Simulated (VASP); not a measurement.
# MoS2 in VASP: a series of runs, part 2 of 2

VASP 6.6.1. The steps go on from the part before.

## 3. Single point, LDA

This run uses another cell than the first one.

File INCAR:

```
SYSTEM = MoS2
  PREC = Accurate
  ENCUT = 500
  EDIFF = 1E-6
  ISMEAR = -1
  SIGMA = 0.1
  LREAL = .False.
  LASPH = .True.
  NELM = 120
  ALGO = Normal
  ISIF = 2
  LWAVE = .False.
  LCHARG = .True.
  GGA = CA
  LELF = .True.
  LVHAR = .True.
  NBANDS = 20
  GGA_COMPAT = .False.
```

File KPOINTS:

```
regular mesh
0
Gamma
  10 10 2
  0 0 0
```

File POSCAR:

```
MoS2
1.0
    3.2363341474      0.0000000000      0.0000000000
   -1.6181670737      2.8027475927      0.0000000000
    0.0000000000      0.0000000000     17.6188242360
Mo S
1 2
Direct
    0.0000000000      0.0000000000      0.0000000000
    0.3333333333      0.6666666667      0.0894929800
    0.3333333333      0.6666666667      0.9105070200
```

Potentials or basis: VASP PAW LDA potentials, release 64 (Mo_sv, S).

The run is started by

```sh
$ cat potpaw_LDA.64/Mo_sv/POTCAR potpaw_LDA.64/S/POTCAR > POTCAR
$ mpirun -np 1 vasp_std > vasp.out
```

OUTCAR:

```text
SYSTEM = MoS2
   PREC = Accurate
   ENCUT = 500
   EDIFF = 1E-6
   ISMEAR = -1
   LREAL = .False.
   LASPH = .True.
   NELM = 120
   ISIF = 2
   GGA = CA

 ion  position               nearest neighbor table
   1  0.000  0.000  0.000-   2 2.44   3 2.44   2 2.44   3 2.44   2 2.44   3 2.44
   2  0.333  0.667  0.089-   1 2.44   1 2.44   1 2.44
   3  0.333  0.667  0.911-   1 2.44   1 2.44   1 2.44

  LATTYP: Found a hexagonal cell.
 ALAT       =     3.2363341474
 C/A-ratio  =     5.4440683296

  Lattice vectors:

 A1 = (   3.2363341474,   0.0000000000,   0.0000000000)
 A2 = (  -1.6181670737,   2.8027475927,   0.0000000000)
 A3 = (   0.0000000000,   0.0000000000,  17.6188242360)

Analysis of symmetry for initial positions (statically):
=====================================================================
 Subroutine PRICEL returns:
 Original cell was already a primitive cell.

 Routine SETGRP: Setting up the symmetry group for a
 hexagonal supercell.

 Subroutine GETGRP returns: Found 12 space group operations
 (whereof 12 operations were pure point group operations)
 out of a pool of 24 trial point group operations.

The static configuration has the point symmetry D_3h.
[... 162 lines left out ...]

 E-fermi :  -1.0317     XC(G=0):  -4.3817

 val. band max:       -1.8094140055   @ k =   0.0000   0.0000   0.0000
 cond. band min:      -0.1971571855   @ k =   0.3000   0.3000   0.5000
 fundamental gap:      1.6122568201
 Fermi energy:        -1.0316723816

 k-point     1 :       0.0000    0.0000    0.0000
  band No.  band energies     occupation
      1     -62.4289      2.00000
      2     -36.7290      2.00000
      3     -36.5596      2.00000
      4     -36.5596      2.00000
      5     -15.6250      2.00000
      6     -14.3916      2.00000
[... 541 lines left out ...]
     19       6.4528      0.00000
     20       6.4612      0.00000

 [... further k-points ...]

------------------------ aborting loop because EDIFF is reached ----------------------------------------

  FORCE on cell =-STRESS in cart. coord.  units (eV):
  Direction    XX          YY          ZZ          XY          YZ          ZX
  --------------------------------------------------------------------------------------
  -------------------------------------------------------------------------------------
  Total       -4.3700814     -4.3700814     -3.5211340      0.0000000     -0.0000000      0.0000000
  in kB      -43.8112701    -43.8112703    -35.3003380      0.0000000     -0.0000000      0.0000000
  external PRESSURE =     -40.9742928 kB  Pullay stress =       0.0000000 kB

 VOLUME and BASIS-vectors are now :
 -----------------------------------------------------------------------------
  energy-cutoff  :      500.00
  volume of cell :      159.81
      direct lattice vectors                 reciprocal lattice vectors
     3.236334147  0.000000000  0.000000000     0.308991580  0.178396371  0.000000000
    -1.618167074  2.802747593  0.000000000     0.000000000  0.356792742  0.000000000
     0.000000000  0.000000000 17.618824236     0.000000000  0.000000000  0.056757476

 POSITION                                       TOTAL-FORCE (eV/Angst)
 -----------------------------------------------------------------------------------
      0.00000      0.00000      0.00000         0.000000      0.000000      0.000000
     -0.00000      1.86850      1.57676        -0.000000     -0.000000     -1.108243
     -0.00000      1.86850     16.04206        -0.000000      0.000000      1.108243
 -----------------------------------------------------------------------------------
    total drift:                                0.000000     -0.000000     -0.000000

  FREE ENERGIE OF THE ION-ELECTRON SYSTEM (eV)
  ---------------------------------------------------
  free  energy   TOTEN  =       -24.1767853796 eV

  energy  without entropy=      -24.1766965255  energy(sigma->0) =      -24.17674095
```

It took 66 s on 1 thread of Intel Xeon 8481C, shared host; peak memory 0.25 GiB.

What came out:

```yaml
Free_energy: -24.1768 eV
Largest_force: 1.108 eV/Å
Band_gap_on_the_k_mesh: 1.61 eV (least direct gap 1.80 eV)
```

Forces on the atoms (eV/Å):
```
Mo   0.000  0.000  0.000
S    0.000  0.000 -1.108
S    0.000  0.000  1.108
```

Levels at points of the mesh, in eV from the valence-band top:
```tsv
k point	band 9	band 10	band 11	band 12	band 13	band 14	band 15	band 16	band 17	band 18
(0.00, 0.00, 0.00)	-2.57	-1.72	-1.53	-1.53	0.00	2.57	2.57	2.79	2.79	5.36
(0.50, 0.00, 0.00)	-3.94	-3.09	-1.82	-1.04	-0.64	2.02	2.51	3.63	4.04	5.92
(0.00, 0.00, 0.50)	-2.57	-1.72	-1.53	-1.53	0.00	2.57	2.57	2.79	2.79	5.40
(0.50, 0.00, 0.50)	-3.94	-3.09	-1.82	-1.04	-0.64	2.02	2.51	3.63	4.04	5.92
```

Caveat: there is no dipole correction, which matters where the two faces differ.
